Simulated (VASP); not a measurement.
# Al3GaN4 (P-43m) in VASP: further runs

Runs on Al3GaN4. Level: r2SCAN. Tasks: single point.

Program: VASP 6.6.1. These are calculated values, not measurements. Logs are shortened: lines on timing, memory, paths and dates and some standing lists are left out, and cuts for length are marked.

**1. The cell of the first run**

The structure is cubic, space group P-43m (No. 215). The conventional cell has a = 4.467 Å, b = 4.467 Å, c = 4.467 Å, α = 90.00°, β = 90.00°, γ = 90.00°. Within 2.5 Å of Al (site symmetry -42m) lie 4 N at 1.92 Å. Ga (site symmetry -43m) has 4 N at 1.98 Å within 2.6 Å. N (site symmetry 3m) has 3 Al at 1.92 Å and 1 Ga at 1.98 Å within 2.5 Å.

**2. Single point, r2SCAN**

File POSCAR:

```
Al3GaN4
1.0
    4.4672558510      0.0000000000      0.0000000000
    0.0000000000      4.4672558510      0.0000000000
    0.0000000000      0.0000000000      4.4672558510
Al Ga N
3 1 4
Direct
    0.5000000000      0.5000000000      0.0000000000
    0.5000000000      0.0000000000      0.5000000000
    0.0000000000      0.5000000000      0.5000000000
    0.0000000000      0.0000000000      0.0000000000
    0.7444581597      0.7444581597      0.2555418403
    0.7444581597      0.2555418403      0.7444581597
    0.2555418403      0.7444581597      0.7444581597
    0.2555418403      0.2555418403      0.2555418403
```

File INCAR.step1:

```
SYSTEM = Al3GaN4
  PREC = Accurate
  ENCUT = 520
  ISMEAR = 0
  SIGMA = 0.02
  LREAL = .False.
  LASPH = .True.
  NELM = 80
  NBANDS = 31
  GGA = PE
  ALGO = Normal
  EDIFF = 1E-4
  LWAVE = .True.
  LCHARG = .False.
```

File INCAR.step2:

```
SYSTEM = Al3GaN4
  PREC = Accurate
  ENCUT = 520
  EDIFF = 1E-7
  ISMEAR = 0
  SIGMA = 0.02
  LREAL = .False.
  LASPH = .True.
  NELM = 80
  ALGO = Normal
  ISIF = 2
  LWAVE = .False.
  LCHARG = .True.
  METAGGA = R2SCAN
  LMIXTAU = .True.
  LELF = .True.
  LVHAR = .True.
  NBANDS = 31
  ISTART = 1
```

File KPOINTS:

```
Automatic mesh
0
Gamma
  6 6 6
  0 0 0
```

Potentials or basis: VASP PAW PBE potentials, release 64 (Al, Ga_d, N).

Launch:

```console
$ cat potpaw_PBE.64/Al/POTCAR potpaw_PBE.64/Ga_d/POTCAR potpaw_PBE.64/N/POTCAR > POTCAR
$ cp INCAR.step1 INCAR
$ mpirun -np 1 vasp_std > vasp.out
$ cp INCAR.step2 INCAR
$ mpirun -np 1 vasp_std > vasp.out
```

OUTCAR:

```text
SYSTEM = Al3GaN4
   PREC = Accurate
   ENCUT = 520
   EDIFF = 1E-7
   ISMEAR = 0
   LREAL = .False.
   LASPH = .True.
   NELM = 80
   ISIF = 2
   METAGGA = R2SCAN
   ISTART = 1

 ion  position               nearest neighbor table
   1  0.500  0.500  0.000-   5 1.92   6 1.92   7 1.92   8 1.92   2 3.16   3 3.16   2 3.16   3 3.16
                             2 3.16   2 3.16   3 3.16   3 3.16
   2  0.500  0.000  0.500-   5 1.92   6 1.92   7 1.92   8 1.92   1 3.16   3 3.16   1 3.16   1 3.16
                             3 3.16   1 3.16   3 3.16   3 3.16
   3  0.000  0.500  0.500-   5 1.92   6 1.92   7 1.92   8 1.92   1 3.16   2 3.16   1 3.16   2 3.16
                             1 3.16   2 3.16   1 3.16   2 3.16
   4  0.000  0.000  0.000-   5 1.98   6 1.98   7 1.98   8 1.98
   5  0.744  0.744  0.256-   1 1.92   2 1.92   3 1.92   4 1.98
   6  0.744  0.256  0.744-   1 1.92   2 1.92   3 1.92   4 1.98
   7  0.256  0.744  0.744-   1 1.92   2 1.92   3 1.92   4 1.98
   8  0.256  0.256  0.256-   1 1.92   2 1.92   3 1.92   4 1.98

  LATTYP: Found a simple cubic cell.
 ALAT       =     4.4672558510

  Lattice vectors:

 A1 = (   4.4672558510,   0.0000000000,   0.0000000000)
 A2 = (   0.0000000000,   4.4672558510,   0.0000000000)
 A3 = (   0.0000000000,   0.0000000000,   4.4672558510)

Analysis of symmetry for initial positions (statically):
=====================================================================
 Subroutine PRICEL returns:
 Original cell was already a primitive cell.

 Routine SETGRP: Setting up the symmetry group for a
 simple cubic supercell.

 Subroutine GETGRP returns: Found 24 space group operations
 (whereof 24 operations were pure point group operations)
 out of a pool of 48 trial point group operations.

The static configuration has the point symmetry T_d .

Analysis of symmetry for dynamics (positions and initial velocities):
=====================================================================
 Subroutine PRICEL returns:
 Original cell was already a primitive cell.

 Routine SETGRP: Setting up the symmetry group for a
 simple cubic supercell.

 Subroutine GETGRP returns: Found 24 space group operations
 (whereof 24 operations were pure point group operations)
 out of a pool of 48 trial point group operations.

The dynamic configuration has the point symmetry T_d .

 Subroutine INISYM returns: Found 24 space group operations
 (whereof 24 operations are pure point group operations),
 and found     1 'primitive' translations

----------------------------------------------------------------------------------------

                                     Primitive cell

  volume of cell :      89.1502

  direct lattice vectors                    reciprocal lattice vectors
     4.467255851  0.000000000  0.000000000     0.223851070  0.000000000  0.000000000
     0.000000000  4.467255851  0.000000000     0.000000000  0.223851070  0.000000000
     0.000000000  0.000000000  4.467255851     0.000000000  0.000000000  0.223851070

  length of vectors
     4.467255851  4.467255851  4.467255851     0.223851070  0.223851070  0.223851070

  position of ions in fractional coordinates (direct lattice)
     0.500000000  0.500000000  0.000000000
     0.500000000  0.000000000  0.500000000
     0.000000000  0.500000000  0.500000000
     0.000000000  0.000000000  0.000000000
     0.744458160  0.744458160  0.255541840
     0.744458160  0.255541840  0.744458160
     0.255541840  0.744458160  0.744458160
     0.255541840  0.255541840  0.255541840

  ion indices of the primitive-cell ions
   primitive index   ion index
                 1           1
                 2           2
                 3           3
                 4           4
                 5           5
                 6           6
                 7           7
                 8           8

----------------------------------------------------------------------------------------

 KPOINTS: Automatic mesh

Automatic generation of k-mesh.
 Grid dimensions read from file:
 generate k-points for:    6    6    6

 Generating k-lattice:

  Cartesian coordinates                     Fractional coordinates (reciprocal lattice)
     0.037308512  0.000000000  0.000000000     0.166666667  0.000000000  0.000000000
     0.000000000  0.037308512  0.000000000     0.000000000  0.166666667  0.000000000
     0.000000000  0.000000000  0.037308512     0.000000000  0.000000000  0.166666667

  Length of vectors
     0.037308512  0.037308512  0.037308512

  Shift w.r.t. Gamma in fractional coordinates (k-lattice)
     0.000000000  0.000000000  0.000000000

 Subroutine IBZKPT returns following result:
 ===========================================

 Found     20 irreducible k-points:

 Following reciprocal coordinates:
            Coordinates               Weight
  0.000000  0.000000  0.000000      1.000000
  0.166667  0.000000  0.000000      6.000000
  0.333333  0.000000  0.000000      6.000000
  0.500000  0.000000  0.000000      3.000000
  0.166667  0.166667  0.000000     12.000000
  0.333333  0.166667  0.000000     24.000000
[... 12 lines left out ...]
  0.500000  0.500000  0.333333      6.000000
  0.500000  0.500000  0.500000      1.000000
   k-points           NKPTS =     20   k-points in BZ     NKDIM =     20   number of bands    NBANDS=     31
   number of dos      NEDOS =    301   number of ions     NIONS =      8
   total plane-waves  NPLWV =  46656
   dimension x,y,z NGX =    36 NGY =   36 NGZ =   36
   dimension x,y,z NGXF=    72 NGYF=   72 NGZF=   72
   ions per type =               3   1   4
   NGX,Y,Z   is equivalent  to a cutoff of  13.40, 13.40, 13.40 a.u.
   NGXF,Y,Z  is equivalent  to a cutoff of  26.79, 26.79, 26.79 a.u.
 SYSTEM =  Al3GaN4
   PREC   = accura    normal or accurate (medium, high low for compatibility)
   ISTART =      1    job   : 0-new  1-cont  2-samecut
   ICHARG =      0    charge: 1-file 2-atom 10-const
   ISPIN  =      1    spin polarized calculation?
   LNONCOLLINEAR =      F non collinear calculations
   LSORBIT =      F    spin-orbit coupling
   LASPH  =      T    aspherical Exc in radial PAW
   ENCUT  =  520.0 eV  38.22 Ry    6.18 a.u.   8.31  8.31  8.31*2*pi/ulx,y,z
   NELM   =     80;   NELMIN=  2; NELMDL=  0     # of ELM steps
   EDIFF  = 0.1E-06   stopping-criterion for ELM
   LREAL  =      F    real-space projection
   EDIFFG = 0.1E-05   stopping-criterion for IOM
   NSW    =      0    number of steps for IOM
   IBRION =     -1    ionic relax: 0-MD 1-quasi-New 2-CG
   NFREE  =      0    steps in history (QN), initial steepest desc. (CG)
   ISIF   =      2    stress and relaxation
   ISYM   =      2    0-nonsym 1-usesym 2-fastsym
   POTIM  = 0.5000    time-step for ionic-motion
   TEBEG  =    0.0;   TEEND  =   0.0 temperature during run
   PSTRESS=    0.0 pullay stress
   NELECT =      42.0000    total number of electrons
   NUPDOWN=      -1.0000    fix difference up-down
   EMIN   =  10.00;   EMAX   =-10.00  energy-range for DOS
   EFERMI =   0.00;   METHOD = LEGACY
   ISMEAR =     0;   SIGMA  =   0.02  broadening in eV -4-tet -1-fermi 0-gaus
   EFERMI_NEDOS =   21; number of points for ismear=-14 and -15
   IALGO  =     38    algorithm
   IMIX   =      4    mixing-type and parameters
     AMIX     =   0.40;   BMIX     =  1.00
     AMIX_MAG =   1.60;   BMIX_MAG =  1.00
  volume/ion in A,a.u.               =      11.14        75.20
  Fermi-wavevector in a.u.,A,eV,Ry     =   1.273847  2.407221 22.077969  1.622685
  Thomas-Fermi vector in A             =   2.406647
   LORBIT       =      0    0 simple, 1 ext, 2 COOP (PROOUT), +10 PAW based schemes
   METAGGA = R2SCAN    functional components
   LHFCALC =     F    Hartree Fock is set to
   AEXX    =    0.0000 exact exchange contribution
   IVDW    =     0    specifies the selected vdW correction
   LEPSILON=     F    determine dielectric tensor
   LRPA    =     F    only Hartree local field effects (RPA)
 non-spin polarized calculation
 Gauss-broadening in eV      SIGMA  =   0.02
  energy-cutoff  :      520.00
  volume of cell :       89.15
 maximum number of plane-waves:      2440
 NGX is ok and might be reduce to    36

 number of electron      41.9999987 magnetization

 Free energy of the ion-electron system (eV)
  ---------------------------------------------------
  ext. energy  EPLUGINS =         0.00000000
  ---------------------------------------------------
  free energy    TOTEN  =       -79.33296776 eV

  energy without entropy =      -79.33296776  energy(sigma->0) =      -79.33296776

 E-fermi :   5.2152     XC(G=0): -11.5374

 val. band max:        5.0711345904   @ k =   0.0000   0.0000   0.0000
 cond. band min:       8.8003058145   @ k =   0.0000   0.0000   0.0000
 fundamental gap:      3.7291712240
 Fermi energy:         5.2151982107

 k-point     1 :       0.0000    0.0000    0.0000
  band No.  band energies     occupation
      1     -10.6210      2.00000
      2      -8.8992      2.00000
      3      -8.8992      2.00000
      4      -8.8992      2.00000
      5      -7.9431      2.00000
      6      -7.9431      2.00000
[... 23 lines left out ...]
     30      17.4879      0.00000
     31      17.4879      0.00000

 k-point     2 :       0.1667    0.0000    0.0000
  band No.  band energies     occupation
      1     -10.5013      2.00000
      2      -8.9712      2.00000
      3      -8.9045      2.00000
      4      -8.9045      2.00000
      5      -7.9420      2.00000
      6      -7.9393      2.00000
[... 23 lines left out ...]
     30      17.6841      0.00000
     31      17.6841      0.00000

 k-point     3 :       0.3333    0.0000    0.0000
  band No.  band energies     occupation
      1     -10.1676      2.00000
      2      -9.2249      2.00000
      3      -8.9146      2.00000
      4      -8.9146      2.00000
      5      -7.9398      2.00000
      6      -7.9288      2.00000
[... 567 lines left out ...]
     30      16.5261      0.00000
     31      16.5324      0.00000

 k-point    20 :       0.5000    0.5000    0.5000
  band No.  band energies     occupation
      1      -9.2730      2.00000
      2      -9.2730      2.00000
      3      -9.2730      2.00000
      4      -8.8408      2.00000
      5      -7.9132      2.00000
      6      -7.9132      2.00000
[... 23 lines left out ...]
     30      16.3234      0.00000
     31      16.3242      0.00000

------------------------ aborting loop because EDIFF is reached ----------------------------------------

  FORCE on cell =-STRESS in cart. coord.  units (eV):
  Direction    XX          YY          ZZ          XY          YZ          ZX
  --------------------------------------------------------------------------------------
  -------------------------------------------------------------------------------------
  Total       -4.7525874     -4.7525874     -4.7525874     -0.0000000     -0.0000000     -0.0000000
  in kB      -85.4118665    -85.4118665    -85.4118665     -0.0000000     -0.0000000     -0.0000000
  external PRESSURE =     -85.4118665 kB  Pullay stress =       0.0000000 kB

 VOLUME and BASIS-vectors are now :
 -----------------------------------------------------------------------------
  energy-cutoff  :      520.00
  volume of cell :       89.15
      direct lattice vectors                 reciprocal lattice vectors
     4.467255851  0.000000000  0.000000000     0.223851070  0.000000000  0.000000000
     0.000000000  4.467255851  0.000000000     0.000000000  0.223851070  0.000000000
     0.000000000  0.000000000  4.467255851     0.000000000  0.000000000  0.223851070

 POSITION                                       TOTAL-FORCE (eV/Angst)
 -----------------------------------------------------------------------------------
      2.23363      2.23363      0.00000         0.000000      0.000000     -0.000000
      2.23363      0.00000      2.23363         0.000000      0.000000     -0.000000
      0.00000      2.23363      2.23363         0.000000      0.000000     -0.000000
      0.00000      0.00000      0.00000         0.000000      0.000000     -0.000000
      3.32569      3.32569      1.14157        -0.038223     -0.038223      0.038223
      3.32569      1.14157      3.32569        -0.038223      0.038223     -0.038223
      1.14157      3.32569      3.32569         0.038223     -0.038223     -0.038223
      1.14157      1.14157      1.14157         0.038223      0.038223      0.038223
 -----------------------------------------------------------------------------------
    total drift:                               -0.000000     -0.000000      0.000000

  FREE ENERGIE OF THE ION-ELECTRON SYSTEM (eV)
  ---------------------------------------------------
  free  energy   TOTEN  =       -79.3329677646 eV

  energy  without entropy=      -79.3329677646  energy(sigma->0) =      -79.33296776
```

It took 3.1 min on 1 thread of Intel Xeon Platinum 8259CL at 2.50GHz (Skylake/Cascade Lake), shared host; peak memory 0.24 GiB.

Results:

* Free energy: -79.3330 eV
* Pressure: -8.5 GPa
* Largest force: 0.066 eV/Å
* Band gap on the k mesh: 3.73 eV

Forces on the atoms (eV/Å):
```
Al   0.000  0.000  0.000
Al   0.000  0.000  0.000
Al   0.000  0.000  0.000
Ga   0.000  0.000  0.000
N   -0.038 -0.038  0.038
N   -0.038  0.038 -0.038
N    0.038 -0.038 -0.038
N    0.038  0.038  0.038
```

Caveat: the cell stands under tension; the PAW data sets were made with another functional, which shifts forces and pressure a little.

**3. Single point, r2SCAN (equal strain along all axes, cell held: +3.0 %, then relaxed in part)**

POSCAR: that of step 2 with these lines changed.

```diff
@@ -2,5 +2,5 @@
 1.0
-    4.4672558510      0.0000000000      0.0000000000
-    0.0000000000      4.4672558510      0.0000000000
-    0.0000000000      0.0000000000      4.4672558510
+    4.5332744104      0.0000000000      0.0000000000
+    0.0000000000      4.5332744104      0.0000000000
+    0.0000000000      0.0000000000      4.5332744104
 Al Ga N
```

File INCAR.step1:

```
SYSTEM = Al3GaN4
PREC = Accurate ; ENCUT = 520
ISMEAR = 0 ; SIGMA = 0.02
LREAL = .FALSE. ; LASPH = .TRUE.
NELM = 60 ; NBANDS = 31
GGA = PE ; ALGO = Normal
EDIFF = 1E-4 ; LWAVE = .TRUE.
LCHARG = .FALSE.
```

File INCAR.step2:

```
SYSTEM = Al3GaN4
PREC = Accurate ; ENCUT = 520
EDIFF = 1E-7 ; ISMEAR = 0
SIGMA = 0.02 ; LREAL = .FALSE.
LASPH = .TRUE. ; NELM = 60
ALGO = Normal ; ISIF = 2
LWAVE = .FALSE. ; LCHARG = .FALSE.
METAGGA = R2SCAN ; LMIXTAU = .TRUE.
NBANDS = 31 ; ISTART = 1
```

File KPOINTS:

```
regular mesh
0
G
  6 6 6
  0 0 0
```

Potentials or basis: VASP PAW PBE potentials, release 64 (Al, Ga_d, N).

Launch:

```console
$ cat potpaw_PBE.64/Al/POTCAR potpaw_PBE.64/Ga_d/POTCAR potpaw_PBE.64/N/POTCAR > POTCAR
$ cp INCAR.step1 INCAR
$ mpirun -np 1 vasp_std > vasp.out
$ cp INCAR.step2 INCAR
$ mpirun -np 1 vasp_std > vasp.out
```

Wall time 3.1 min (1 thread of Intel Xeon Platinum 8259CL at 2.50GHz (Skylake/Cascade Lake), shared host); peak memory 0.24 GiB.

Results (log left out):

- Free energy: -79.0311 eV
- Pressure: -15.5 GPa
- Largest force: 0.063 eV/Å
- Band gap on the k mesh: 3.37 eV

Forces in eV/Å, atoms in the order of the input:
```
Al   0.000  0.000  0.000
Al   0.000  0.000  0.000
Al   0.000  0.000  0.000
Ga   0.000  0.000  0.000
N   -0.037 -0.037  0.037
N   -0.037  0.037 -0.037
N    0.037 -0.037 -0.037
N    0.037  0.037  0.037
```

Levels at points of the mesh, in eV from the valence-band top:
```tsv
k point	band 18	band 19	band 20	band 21	band 22	band 23	band 24	band 25
(0.00, 0.00, 0.00)	-1.89	0.00	0.00	0.00	3.37	3.91	3.91	3.91
(0.50, 0.00, 0.00)	-1.16	-1.16	-0.89	-0.89	5.81	5.81	6.54	6.54
(0.50, 0.50, 0.00)	-0.83	-0.57	-0.50	-0.50	7.18	7.90	7.90	8.18
(0.50, 0.50, 0.50)	-0.62	-0.36	-0.36	-0.36	5.40	7.03	7.03	7.03
```

Caveat: the cell differs from its parent crystal (equal strain along all axes, cell held: +3.0 %, then relaxed in part); the cell stands under tension; the PAW data sets were made with another functional, which shifts forces and pressure a little.

**4. Single point, r2SCAN**

This run uses another cell than the first one, of 11.65 Å³/atom.

POSCAR is that of step 3.

File INCAR.step1:

```
PREC = Accurate ; ENCUT = 520
ISMEAR = 0 ; SIGMA = 0.02
LREAL = False ; LASPH = True
NELM = 100 ; NBANDS = 31
GGA = PE ; ALGO = Normal
EDIFF = 1E-4 ; LWAVE = True
LCHARG = False
```

File INCAR.step2:

```
PREC = Accurate ; ENCUT = 520
EDIFF = 1E-6 ; ISMEAR = 0
SIGMA = 0.02 ; LREAL = False
LASPH = True ; NELM = 100
ALGO = Normal ; ISIF = 2
LWAVE = False ; LCHARG = True
METAGGA = R2SCAN ; LMIXTAU = True
LELF = True ; LVHAR = True
NBANDS = 31 ; ISTART = 1
```

File KPOINTS:

```
Automatic mesh
0
Gamma
  6 6 6
```

Launch:

```console
$ cat potpaw_PBE.64/Al/POTCAR potpaw_PBE.64/Ga_d/POTCAR potpaw_PBE.64/N/POTCAR > POTCAR
$ cp INCAR.step1 INCAR
$ mpirun -np 1 vasp_std > vasp.out
$ cp INCAR.step2 INCAR
$ mpirun -np 1 vasp_std > vasp.out
```

It took 2.3 min on 1 thread of Intel Xeon Platinum 8259CL at 2.50GHz (Skylake/Cascade Lake), shared host; peak memory 0.24 GiB.

Results (log left out):

```
Free energy            : -79.0311 eV
Pressure               : -15.5 GPa
Largest force          : 0.063 eV/Å
Band gap on the k mesh : 3.37 eV
```

Forces in eV/Å, atoms in the order of the input:
```
Al   0.000  0.000  0.000
Al   0.000  0.000  0.000
Al   0.000  0.000  0.000
Ga   0.000  0.000  0.000
N   -0.036 -0.036  0.036
N   -0.036  0.036 -0.036
N    0.036 -0.036 -0.036
N    0.036  0.036  0.036
```

Levels at points of the mesh, in eV from the valence-band top:
```
           k point  band 19  band 20  band 21  band 22  band 23  band 24
(0.00, 0.00, 0.00)     0.00     0.00     0.00     3.37     3.91     3.91
(0.50, 0.00, 0.00)    -1.16    -0.89    -0.89     5.81     5.81     6.54
(0.50, 0.50, 0.00)    -0.57    -0.50    -0.50     7.18     7.90     7.90
(0.50, 0.50, 0.50)    -0.36    -0.36    -0.36     5.40     7.03     7.03
```

Caveat: the cell stands under tension; the PAW data sets were made with another functional, which shifts forces and pressure a little.
